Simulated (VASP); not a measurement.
# InSbH2 in VASP: further runs, part 2 of 2

VASP 6.6.1.

## Step 3: Single point, PBE+D3(BJ)

Contents of INCAR:

```
ALGO     = Normal         # electronic algorithm
DIPOL    = 0.5 0.5 0.324
EDIFF    = 1E-6           # SCF threshold, eV
ENCUT    = 400            # plane-wave cutoff, eV
GGA      = PE             # functional
GGA_COMPAT= F            
IDIPOL   = 3            
ISIF     = 2              # what is computed and relaxed
ISMEAR   = 0              # smearing method
IVDW     = 12             # dispersion correction
LASPH    = T              # aspherical terms in the spheres
LCHARG   = F              # write CHGCAR
LDIPOL   = T            
LREAL    = F              # projectors in reciprocal space
LWAVE    = F              # write WAVECAR
NBANDS   = 18             # bands
NELM     = 120            # most SCF steps
NELMDL   = -8           
PREC     = Accurate       # precision mode
SIGMA    = 0.05           # smearing width, eV
```

Contents of KPOINTS:

```
k-points
0
Gamma
  6 6 1
```

Contents of POSCAR:

```
InSbH2
1.0
    4.6453219063      0.0000000000      0.0000000000
   -2.3226609532      4.0229667796      0.0000000000
    0.0000000000      0.0000000000     18.7745581424
In Sb H
1 1 2
Direct
    0.3333333333      0.6666666667      0.2543100139
    0.6666666667      0.3333333333      0.2130542817
    0.1467822213      0.5733914298      0.4141007252
   -0.1467822213      0.4266085702      0.4141007252
```

Potentials or basis: VASP PAW PBE potentials, release 64 (In_d, Sb, H).

The run is started by

```sh
cat potpaw_PBE.64/In_d/POTCAR potpaw_PBE.64/Sb/POTCAR potpaw_PBE.64/H/POTCAR > POTCAR
mpirun -np 1 vasp_std > vasp.out
```

It took 2.7 min on 1 thread of Intel Xeon 8259CL, shared host; peak memory 0.35 GiB.

It converged, with:

| Quantity | Value |
| --- | --- |
| Free energy | -11.8168 eV |
| Largest force | 4.593 eV/Å |
| Band gap on the k mesh | 0.72 eV |
| Dispersion energy per atom | -0.092 eV |

Forces on the atoms (eV/Å):
```
In   0.021  0.012  0.018
Sb  -0.069 -0.040 -0.048
H   -3.929 -2.269  0.058
H    3.978  2.296 -0.027
```

Levels at points of the mesh, in eV from the valence-band top:
```tsv
k point	band 8	band 9	band 10	band 11	band 12	band 13
(0.00, 0.00, 0.00)	-2.14	0.00	0.00	0.72	3.16	3.70
(0.50, 0.00, 0.00)	-4.36	-1.16	-0.63	1.12	1.91	2.67
(0.00, 0.50, 0.00)	-4.47	-1.16	-0.45	1.08	2.19	3.04
```

Caveat: spin-orbit coupling is left out, which moves the levels of the heavy elements.

## Step 4: Single point, PBE+D3(BJ)

Contents of INCAR:

```
PREC     = Accurate       # precision mode
ENCUT    = 400            # plane-wave cutoff, eV
EDIFF    = 1E-6           # SCF threshold, eV
ISMEAR   = 0              # smearing method
SIGMA    = 0.05           # smearing width, eV
LREAL    = False          # projectors in reciprocal space
LASPH    = True           # aspherical terms in the spheres
NELM     = 120            # most SCF steps
ALGO     = Normal         # electronic algorithm
ISIF     = 2              # what is computed and relaxed
LWAVE    = False          # write WAVECAR
LCHARG   = False          # write CHGCAR
LDIPOL   = True         
IDIPOL   = 3            
DIPOL    = 0.5 0.5 0.282
GGA      = PE             # functional
IVDW     = 12             # dispersion correction
NBANDS   = 18             # bands
GGA_COMPAT= False        
NELMDL   = -8
```

Contents of KPOINTS:

```
regular mesh
0
Gamma
  6 6 1
```

POSCAR: that of step 3 with these lines changed.

```diff
@@ -10,3 +10,3 @@
     0.6666666667      0.3333333333      0.2130542817
-    0.1467822213      0.5733914298      0.4141007252
-   -0.1467822213      0.4266085702      0.4141007252
+    0.2298055268      0.6149032630      0.3294116482
+   -0.2298055268      0.3850967370      0.3294116482
```

Potentials or basis: VASP PAW PBE potentials, release 64 (In_d, Sb, H).

The run is started by

```sh
cat potpaw_PBE.64/In_d/POTCAR potpaw_PBE.64/Sb/POTCAR potpaw_PBE.64/H/POTCAR > POTCAR
mpirun -np 1 vasp_std > vasp.out
```

OUTCAR:

```text
PREC = Accurate
   ENCUT = 400
   EDIFF = 1E-6
   ISMEAR = 0
   LREAL = False
   LASPH = True
   NELM = 120
   ISIF = 2
   GGA = PE
   IVDW = 12
   NELMDL = -8
 IVDW          = 12

 ion  position               nearest neighbor table
   1  0.333  0.667  0.254-   3 1.47   2 2.79   2 2.79   2 2.79
   2  0.667  0.333  0.213-   4 2.22   1 2.79   1 2.79   1 2.79
   3  0.230  0.615  0.329-   1 1.47
   4  0.770  0.385  0.329-   2 2.22

  LATTYP: Found a hexagonal cell.
 ALAT       =     4.6453219063
 C/A-ratio  =     4.0416054089

  Lattice vectors:
[... 463 lines left out ...]
  --------------------------------------------------------------------------------------
  -------------------------------------------------------------------------------------
  Total       3.67261     2.11247     2.82742     1.35112    -1.00085    -1.73353
  in kB      16.77080     9.64649    12.91125     6.16983    -4.57034    -7.91609
  external pressure =       13.11 kB  Pullay stress =        0.00 kB

 VOLUME and BASIS-vectors are now :
 -----------------------------------------------------------------------------
  energy-cutoff  :      400.00
  volume of cell :      350.86
      direct lattice vectors                 reciprocal lattice vectors
     4.645321906  0.000000000  0.000000000     0.215270334  0.124286385  0.000000000
    -2.322660953  4.022966780  0.000000000     0.000000000  0.248572771  0.000000000
     0.000000000  0.000000000 18.774558142     0.000000000  0.000000000  0.053263570

 POSITION                                       TOTAL-FORCE (eV/Angst)
 -----------------------------------------------------------------------------------
     -0.00000      2.68198      4.77456         1.543218      0.890977     -4.227225
      2.32266      1.34099      4.00000        -0.202396     -0.116853      1.379433
     -0.36069      2.47374      6.18456        -0.696200     -0.401951      5.125596
      2.68335      1.54923      6.18456        -0.644623     -0.372173     -2.277804
 -----------------------------------------------------------------------------------
    total drift:                                0.000011     -0.000146     -0.000593

  FREE ENERGIE OF THE ION-ELECTRON SYSTEM (eV)
  ---------------------------------------------------
  free  energy   TOTEN  =       -10.9214285323 eV

  energy  without entropy=      -10.9214285323  energy(sigma->0) =      -10.92142853

 vacuum level on the upper side and lower side of the slab         2.381         1.342
```

stdout:

```text
POSCAR found type information on POSCAR InSbH
 POSCAR found :  3 types and       4 ions
 scaLAPACK will be used
 LDA part: xc-table for (Slater+PW92), standard interpolation
 POSCAR, INCAR and KPOINTS ok, starting setup
 FFT: planning ... GRIDC
 FFT: planning ... GRID_SOFT
 FFT: planning ... GRID
 WAVECAR not read
 entering main loop
```

It took 4 min on 1 thread of Intel Xeon 8259CL, shared host; peak memory 0.35 GiB.

Results:

- Free energy: -10.9214 eV
- Largest force: 5.188 eV/Å
- Band gap on the k mesh: 0.97 eV (least direct gap 1.00 eV)
- Dispersion energy per atom: -0.101 eV

Forces on the atoms (eV/Å):
```
In   1.543  0.891 -4.227
Sb  -0.202 -0.117  1.379
H   -0.696 -0.402  5.126
H   -0.645 -0.372 -2.278
```

Caveat: spin-orbit coupling is left out, which moves the levels of the heavy elements.

## Step 5: Overview

```csv
cell,gap on the mesh (eV),largest force (eV/Å)
"as given, atomic positions A",0.42,3.73
"as given, atomic positions B",0.72,4.59
"as given, atomic positions C",0.97,5.19
```

Alike in all rows: task single point; level PBE+D3(BJ); potentials or basis VASP PAW PBE potentials, release 64 (In_d, Sb, H); no spin polarisation; k mesh 6 × 6 × 1; cutoff (eV) 400; smearing gaussian 0.05 eV.

Caveats: spin-orbit coupling is left out, which moves the levels of the heavy elements.

Absolute energies hang on the potentials; compare differences alone.
